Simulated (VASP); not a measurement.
# AlCu3 (R-3m) in VASP: single point with PBEsol

Aim: the single point of AlCu3 with PBEsol.

Program: VASP 6.6.1. These are calculated values, not measurements. Logs are shortened: lines on timing, memory, paths and dates and some standing lists are left out, and cuts for length are marked.

## Step 1: The cell of the first run

Symmetry: R-3m, No. 166, trigonal system. The conventional cell has a = 4.261 Å, b = 4.261 Å, c = 9.825 Å, α = 90.00°, β = 90.00°, γ = 120.00°. Within 3.2 Å of Al (site symmetry -3m) lie 14 Cu at 2.46 to 2.96 Å. Cu (site symmetry -3m) has 8 Cu at 2.46 to 2.59 Å and 6 Al at 2.96 Å within 3.2 Å. Within 3.2 Å of Cu (site symmetry 3m) lie 4 Al at 2.46 to 2.59 Å and 10 Cu at 2.46 to 2.96 Å.

## Step 2: Single point, PBEsol (biaxial strain in the a-b plane: +4.5 %, then relaxed in part)

Contents of INCAR:

```
SYSTEM = AlCu3
  ALGO = Fast
  EDIFF = 1E-7
  ENCUT = 520
  GGA = PS
  ISIF = 2
  ISMEAR = 0
  LASPH = .TRUE.
  LCHARG = .FALSE.
  LREAL = .FALSE.
  LWAVE = .FALSE.
  NBANDS = 26
  NELM = 80
  PREC = Accurate
  SIGMA = 0.1
```

Contents of KPOINTS:

```
k-points
0
G
  16 16 16
  0 0 0
```

Contents of POSCAR:

```
AlCu3
1.0
    0.0000000000      3.0132266383      3.0132266383
    3.0132266383      0.0000000000      3.0132266383
    2.8951702776      2.8951702776      0.1180563607
Al Cu
1 3
Direct
    0.0000000000      0.0000000000      0.0000000000
    0.5000000000      0.5000000000      0.5000000000
    0.2499685773      0.2499685773      0.2500942682
    0.7500314227      0.7500314227      0.7499057318
```

Potentials or basis: VASP PAW PBE potentials, release 64 (Al, Cu).

Launch:

```
$ cat potpaw_PBE.64/Al/POTCAR potpaw_PBE.64/Cu/POTCAR > POTCAR
$ mpirun -np 1 vasp_std > vasp.out
```

OUTCAR:

```text
SYSTEM = AlCu3
   EDIFF = 1E-7
   ENCUT = 520
   GGA = PS
   ISIF = 2
   ISMEAR = 0
   LASPH = .TRUE.
   LREAL = .FALSE.
   NELM = 80
   PREC = Accurate

 ion  position               nearest neighbor table
   1  0.000  0.000  0.000-   4 2.46   3 2.46   4 2.59   4 2.59   3 2.59   3 2.59   4 2.59   3 2.59
                             2 2.96   2 2.96   2 2.96   2 2.96   2 2.96   2 2.96
   2  0.500  0.500  0.500-   3 2.46   4 2.46   4 2.59   3 2.59   3 2.59   3 2.59   4 2.59   4 2.59
                             1 2.96   1 2.96   1 2.96   1 2.96   1 2.96   1 2.96
   3  0.250  0.250  0.250-   1 2.46   2 2.46   2 2.59   2 2.59   2 2.59   1 2.59   1 2.59   1 2.59

   4  0.750  0.750  0.750-   1 2.46   2 2.46   2 2.59   2 2.59   2 2.59   1 2.59   1 2.59   1 2.59

  LATTYP: Found a trigonal (rhomboedric) cell.
 ALAT       =     4.0960907188
 COS(alpha) =     0.4588415267

  Lattice vectors:

 A1 = (   2.8951702776,  -0.1180563607,  -2.8951702776)
 A2 = (  -0.1180563607,   2.8951702776,  -2.8951702776)
 A3 = (   2.8951702776,   2.8951702776,   0.1180563607)

Analysis of symmetry for initial positions (statically):
=====================================================================
 Subroutine PRICEL returns:
 Original cell was already a primitive cell.

 Routine SETGRP: Setting up the symmetry group for a
 trigonal (rhombohedral) supercell.

 Subroutine GETGRP returns: Found 12 space group operations
 (whereof 12 operations were pure point group operations)
 out of a pool of 12 trial point group operations.

The static configuration has the point symmetry D_3d.

Analysis of symmetry for dynamics (positions and initial velocities):
=====================================================================
 Subroutine PRICEL returns:
 Original cell was already a primitive cell.

 Routine SETGRP: Setting up the symmetry group for a
 trigonal (rhombohedral) supercell.

 Subroutine GETGRP returns: Found 12 space group operations
 (whereof 12 operations were pure point group operations)
 out of a pool of 12 trial point group operations.

The dynamic configuration has the point symmetry D_3d.

 Subroutine INISYM returns: Found 12 space group operations
 (whereof 12 operations are pure point group operations),
 and found     1 'primitive' translations

----------------------------------------------------------------------------------------

                                     Primitive cell

  volume of cell :      51.5017

  direct lattice vectors                    reciprocal lattice vectors
     0.000000000  3.013226638  3.013226638    -0.169388660  0.162481498  0.169388660
     3.013226638  0.000000000  3.013226638     0.162481498 -0.169388660  0.169388660
     2.895170278  2.895170278  0.118056361     0.176295821  0.176295821 -0.176295821

  length of vectors
     4.261345978  4.261345978  4.096090719     0.289456859  0.289456859  0.305353319

  position of ions in fractional coordinates (direct lattice)
     0.000000000  0.000000000  0.000000000
     0.500000000  0.500000000  0.500000000
     0.249968577  0.249968577  0.250094268
     0.750031423  0.750031423  0.749905732

  ion indices of the primitive-cell ions
   primitive index   ion index
                 1           1
                 2           2
                 3           3
                 4           4

----------------------------------------------------------------------------------------

 KPOINTS: k-points

Automatic generation of k-mesh.
 Grid dimensions read from file:
 generate k-points for:   16   16   16

 Generating k-lattice:

  Cartesian coordinates                     Fractional coordinates (reciprocal lattice)
    -0.010586791  0.010155094  0.010586791     0.062500000  0.000000000 -0.000000000
     0.010155094 -0.010586791  0.010586791     0.000000000  0.062500000 -0.000000000
     0.011018489  0.011018489 -0.011018489     0.000000000  0.000000000  0.062500000

  Length of vectors
     0.018091054  0.018091054  0.019084582

  Shift w.r.t. Gamma in fractional coordinates (k-lattice)
     0.000000000  0.000000000  0.000000000

 Subroutine IBZKPT returns following result:
 ===========================================

 Found    417 irreducible k-points:

 Following reciprocal coordinates:
            Coordinates               Weight
  0.000000  0.000000  0.000000      1.000000
  0.062500  0.000000  0.000000      6.000000
  0.125000  0.000000  0.000000      6.000000
  0.187500  0.000000  0.000000      6.000000
  0.250000  0.000000  0.000000      6.000000
  0.312500  0.000000 -0.000000      6.000000
[... 16 lines left out ...]
 -0.125000  0.062500 -0.000000     12.000000
 -0.062500  0.062500  0.000000      6.000000
 [... further k-points ...]
   k-points           NKPTS =    417   k-points in BZ     NKDIM =    417   number of bands    NBANDS=     26
   number of dos      NEDOS =    301   number of ions     NIONS =      4
   total plane-waves  NPLWV =  30720
   dimension x,y,z NGX =    32 NGY =   32 NGZ =   30
   dimension x,y,z NGXF=    64 NGYF=   64 NGZF=   60
   ions per type =               1   3
   NGX,Y,Z   is equivalent  to a cutoff of  12.48, 12.48, 12.18 a.u.
   NGXF,Y,Z  is equivalent  to a cutoff of  24.97, 24.97, 24.35 a.u.
 SYSTEM =  AlCu3
   PREC   = accura    normal or accurate (medium, high low for compatibility)
   ISTART =      0    job   : 0-new  1-cont  2-samecut
   ICHARG =      2    charge: 1-file 2-atom 10-const
   ISPIN  =      1    spin polarized calculation?
   LNONCOLLINEAR =      F non collinear calculations
   LSORBIT =      F    spin-orbit coupling
   LASPH  =      T    aspherical Exc in radial PAW
   ENCUT  =  520.0 eV  38.22 Ry    6.18 a.u.   7.92  7.92  7.62*2*pi/ulx,y,z
   NELM   =     80;   NELMIN=  2; NELMDL= -5     # of ELM steps
   EDIFF  = 0.1E-06   stopping-criterion for ELM
   LREAL  =      F    real-space projection
   EDIFFG = 0.1E-05   stopping-criterion for IOM
   NSW    =      0    number of steps for IOM
   IBRION =     -1    ionic relax: 0-MD 1-quasi-New 2-CG
   NFREE  =      0    steps in history (QN), initial steepest desc. (CG)
   ISIF   =      2    stress and relaxation
   ISYM   =      2    0-nonsym 1-usesym 2-fastsym
   POTIM  = 0.5000    time-step for ionic-motion
   TEBEG  =    0.0;   TEEND  =   0.0 temperature during run
   PSTRESS=    0.0 pullay stress
   NELECT =      36.0000    total number of electrons
   NUPDOWN=      -1.0000    fix difference up-down
   EMIN   =  10.00;   EMAX   =-10.00  energy-range for DOS
   EFERMI =   0.00;   METHOD = LEGACY
   ISMEAR =     0;   SIGMA  =   0.10  broadening in eV -4-tet -1-fermi 0-gaus
   EFERMI_NEDOS =   21; number of points for ismear=-14 and -15
   IALGO  =     68    algorithm
   IMIX   =      4    mixing-type and parameters
     AMIX     =   0.40;   BMIX     =  1.00
     AMIX_MAG =   1.60;   BMIX_MAG =  1.00
  volume/ion in A,a.u.               =      12.88        86.89
  Fermi-wavevector in a.u.,A,eV,Ry     =   1.452898  2.745579 28.720711  2.110913
  Thomas-Fermi vector in A             =   2.570227
   LORBIT       =      0    0 simple, 1 ext, 2 COOP (PROOUT), +10 PAW based schemes
   GGA     = PS    functional components
   LHFCALC =     F    Hartree Fock is set to
   AEXX    =    0.0000 exact exchange contribution
   IVDW    =     0    specifies the selected vdW correction
   LEPSILON=     F    determine dielectric tensor
   LRPA    =     F    only Hartree local field effects (RPA)
 non-spin polarized calculation
 RMM-DIIS sequential band-by-band and
 Gauss-broadening in eV      SIGMA  =   0.10
  energy-cutoff  :      520.00
  volume of cell :       51.50
 maximum number of plane-waves:      1402
   NGX = 15   NGY = 15   NGZ = 15

 number of electron      36.0000011 magnetization

 Free energy of the ion-electron system (eV)
  ---------------------------------------------------
  ext. energy  EPLUGINS =         0.00000000
  ---------------------------------------------------
  free energy    TOTEN  =       -17.55628893 eV

  energy without entropy =      -17.55112278  energy(sigma->0) =      -17.55370585

 E-fermi :   7.7434     XC(G=0): -12.1197

 val. band max:        7.7358031685   @ k =   0.2500   0.0000   0.1250
 cond. band min:       7.7456769108   @ k =  -0.1250  -0.1875   0.3750
 fundamental gap:      0.0098737423
 Fermi energy:         7.7433998445

 k-point     1 :       0.0000    0.0000    0.0000
  band No.  band energies     occupation
      1      -2.3963      2.00000
      2       3.3420      2.00000
      3       3.3420      2.00000
      4       3.3815      2.00000
      5       3.3815      2.00000
      6       3.4195      2.00000
[... 18 lines left out ...]
     25      14.3877      0.00000
     26      14.5182      0.00000

 k-point     2 :       0.0625    0.0000    0.0000
  band No.  band energies     occupation
      1      -2.3461      2.00000
      2       3.3100      2.00000
      3       3.3269      2.00000
      4       3.3637      2.00000
      5       3.4322      2.00000
      6       3.4533      2.00000
[... 18 lines left out ...]
     25      14.2114      0.00000
     26      14.4472      0.00000

 k-point     3 :       0.1250    0.0000    0.0000
  band No.  band energies     occupation
      1      -2.1957      2.00000
      2       3.2836      2.00000
      3       3.2994      2.00000
      4       3.3178      2.00000
      5       3.5130      2.00000
      6       3.5261      2.00000
[... 18 lines left out ...]
     25      13.9207      0.00000
     26      14.6584      0.00000

 k-point     4 :       0.1875    0.0000    0.0000
  band No.  band energies     occupation
      1      -1.9471      2.00000
      2       3.1780      2.00000
      3       3.2762      2.00000
      4       3.3297      2.00000
      5       3.6043      2.00000
      6       3.6121      2.00000
[... 18 lines left out ...]
     25      13.9786      0.00000
     26      15.2620      0.00000

 k-point     5 :       0.2500    0.0000    0.0000
  band No.  band energies     occupation
      1      -1.6034      2.00000
      2       2.9508      2.00000
      3       3.2862      2.00000
      4       3.3631      2.00000
      5       3.6966      2.00000
      6       3.6982      2.00000
[... 18 lines left out ...]
     25      14.4429      0.00000
     26      16.0381      0.00000

 k-point     6 :       0.3125    0.0000   -0.0000
  band No.  band energies     occupation
      1      -1.1699      2.00000
      2       2.5506      2.00000
      3       3.3083      2.00000
      4       3.4128      2.00000
      5       3.7649      2.00000
      6       3.7858      2.00000
[... 427 lines left out ...]
 k-point    21 :      -0.2500    0.0625   -0.0000
  band No.  band energies     occupation
      1      -1.4336      2.00000
      2       2.8393      2.00000
      3       3.3123      2.00000
      4       3.3841      2.00000
      5       3.6965      2.00000
      6       3.7647      2.00000
[... 18 lines left out ...]
     25      15.5299      0.00000
     26      16.0606      0.00000

 k-point    22 :      -0.1875    0.0625   -0.0000
  band No.  band energies     occupation
      1      -1.8052      2.00000
      2       3.0834      2.00000
      3       3.2885      2.00000
      4       3.3819      2.00000
      5       3.6093      2.00000
      6       3.6785      2.00000
[... 18 lines left out ...]
     25      14.9509      0.00000
     26      15.2841      0.00000

 k-point    23 :      -0.1250    0.0625   -0.0000
  band No.  band energies     occupation
      1      -2.0834      2.00000
      2       3.2048      2.00000
      3       3.2778      2.00000
      4       3.3982      2.00000
      5       3.5142      2.00000
      6       3.5893      2.00000
[... 18 lines left out ...]
     25      14.6463      0.00000
     26      14.7547      0.00000

 k-point    24 :      -0.0625    0.0625    0.0000
  band No.  band energies     occupation
      1      -2.2644      2.00000
      2       3.2774      2.00000
      3       3.2889      2.00000
      4       3.4133      2.00000
      5       3.4301      2.00000
      6       3.5101      2.00000
[... 18 lines left out ...]
     25      14.2832      0.00000
     26      14.6062      0.00000

 [... further k-points ...]
[... 5 lines left out ...]
  --------------------------------------------------------------------------------------
  -------------------------------------------------------------------------------------
  Total       -2.5626447     -2.5626447     -2.5626447      1.3626547     -1.3626547     -1.3626547
  in kB      -79.7218558    -79.7218558    -79.7218558     42.3911124    -42.3911124    -42.3911124
  external PRESSURE =     -79.7218558 kB  Pullay stress =       0.0000000 kB

 VOLUME and BASIS-vectors are now :
 -----------------------------------------------------------------------------
  energy-cutoff  :      520.00
  volume of cell :       51.50
      direct lattice vectors                 reciprocal lattice vectors
     0.000000000  3.013226638  3.013226638    -0.169388660  0.162481498  0.169388660
     3.013226638  0.000000000  3.013226638     0.162481498 -0.169388660  0.169388660
     2.895170278  2.895170278  0.118056361     0.176295821  0.176295821 -0.176295821

 POSITION                                       TOTAL-FORCE (eV/Angst)
 -----------------------------------------------------------------------------------
      0.00000      0.00000      0.00000         0.000000     -0.000000      0.000000
      2.95420      2.95420      3.07225         0.000000      0.000000      0.000000
      1.47728      1.47728      1.53595        -0.000799     -0.000799      0.000799
      4.43112      4.43112      4.60856         0.000799      0.000799     -0.000799
 -----------------------------------------------------------------------------------
    total drift:                                0.000000      0.000000      0.000000

  FREE ENERGIE OF THE ION-ELECTRON SYSTEM (eV)
  ---------------------------------------------------
  free  energy   TOTEN  =       -17.5562889280 eV

  energy  without entropy=      -17.5511227769  energy(sigma->0) =      -17.55370585
```

Wall time 5.2 min (1 thread of Intel Xeon 6975P-C (Granite Rapids), shared host); peak memory 0.53 GiB.

Results:

* Free energy: -17.5563 eV
* Pressure: -8.0 GPa
* Band gap on the k mesh: zero (bands 18 and 19 overlap by 5.35 eV)

Stress tensor (GPa, compression positive):
```
-7.97  4.24 -4.24
 4.24 -7.97 -4.24
-4.24 -4.24 -7.97
```

Levels at points of the mesh, in eV from the Fermi level:
```tsv
k point	band 14	band 15	band 16	band 17	band 18	band 19	band 20	band 21	band 22	band 23
(0.00, 0.00, 0.00)	-2.52	-2.37	-2.37	3.41	3.41	3.64	3.74	3.74	3.99	5.11
(0.50, 0.00, 0.00)	-2.43	-2.38	-2.34	-2.10	2.64	2.66	2.78	2.80	3.66	5.43
(0.50, 0.50, 0.00)	-2.29	-2.28	-2.24	-2.20	-2.07	-1.70	1.52	2.31	10.28	10.32
(0.00, 0.00, 0.50)	-2.56	-2.32	-2.32	-2.08	2.31	2.31	2.45	2.45	2.72	4.59
```

Caveat: the cell differs from its parent crystal (biaxial strain in the a-b plane: +4.5 %, then relaxed in part); the cell stands under tension; the PAW data sets were made with another functional, which shifts forces and pressure a little.
